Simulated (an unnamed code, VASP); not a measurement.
MgMoH4: VASP beside the unnamed code

INCAR

```
SYSTEM = MgMoH4
ALGO = Normal
EDIFF = 1E-6
ENCUT = 520
GGA = PE
ISIF = 2
ISMEAR = 0
LASPH = .True.
LCHARG = .True.
LELF = .True.
LREAL = .False.
LVHAR = .True.
LWAVE = .False.
NBANDS = 19
NELM = 80
PREC = Accurate
SIGMA = 0.1
```

Contents of KPOINTS:

```
k-points
0
Gamma
  4 4 4
  0 0 0
```

Contents of POSCAR:

```
MgMoH4
1.0
    3.8726432800      0.0000000000      0.0000000000
    0.0000000000      3.8726432800      0.0000000000
    0.0000000000      0.0000000000      5.4767446500
Mg H Mo
1 4 1
Direct
    0.5000000000      0.5000000000      0.5000000000
    0.5000000000      0.0000000000      0.2500000000
    0.0000000000      0.5000000000      0.7500000000
    0.5000000000      0.0000000000      0.7500000000
    0.0000000000      0.5000000000      0.2500000000
    0.0000000000      0.0000000000      0.0000000000
```

Input for the unnamed code:

```yaml
crystal:
  lattice:
    - [3.87264328, 0.0, 0.0]
    - [0.0, 3.87264328, 0.0]
    - [0.0, 0.0, 5.47674465]
  atoms:
    - { symbol: Mg, position: [0.5, 0.5, 0.5] }
    - { symbol: H, position: [0.5, 0.0, 0.25] }
    - { symbol: H, position: [0.0, 0.5, 0.75] }
    - { symbol: H, position: [0.5, 0.0, 0.75] }
    - { symbol: H, position: [0.0, 0.5, 0.25] }
    - { symbol: Mo, position: [0.0, 0.0, 0.0] }
basis:
  ecutwfc: 420
kpoints:
  mp_grid: { grid: [4, 4, 4] }
hamiltonian:
  xc: pbe
scf:
  occupations: { method: gaussian, width: 0.1 }
  lower_state_search: "off"
output:
  forces: true
  stress: true
  eigenvalues: true
```

Alike in both runs: task single point; functional PBE; k mesh 4 × 4 × 4; occupations gaussian, width 0.1 eV; no spin polarisation.

|  | VASP | unnamed code |
| --- | --- | --- |
| version | VASP 6.6.1 | unnamed code |
| potentials or method | VASP PAW PBE potentials, release 64 (Mg, H, Mo_sv) | scalar-relativistic, plane waves, PAW |
| plane-wave cutoff (eV) | 520 | 420 |
| valence electrons in the cell | 20 | 28 |

The unnamed code gave:

- gap on the k mesh at the Fermi level (eV): none
- pressure (GPa): -22.8
- traceless stress, the component that is largest in VASP (GPa): 0.15
- rms of the force components (eV/Å): 0.355

**Question.** Estimate VASP's values.

**Answer.** gap on the k mesh at the Fermi level (eV): none; pressure (GPa): -22.9; traceless stress, the component that is largest in VASP (GPa): 0.15; rms of the force components (eV/Å): 0.352.

Atom by atom the forces differ by 0.003 eV/Å (rms over components). A gap of «none» marks a metal or a gap that the smearing closes. The functional is the same, so the differences come from potentials, cutoffs and numerics. VASP's potentials hold 20 valence electrons a cell and the unnamed code's 28, so a difference there can come from the potentials and not from the codes.

The k mesh is coarse, so the values compare programs but aren't converged.

Run times:

- unnamed code: 2 s of wall time on 1 thread of an Arm Neoverse V2, started by `dft run input.yaml --threads 1 --pin off --max-ram 2048MiB --backend cpu --events-out ev --progress --plain --runs-dir out`.

Each run was timed once on a host shared with other jobs, which can slow it. A run may also have computed things that aren't shown. The unnamed code was a development build.
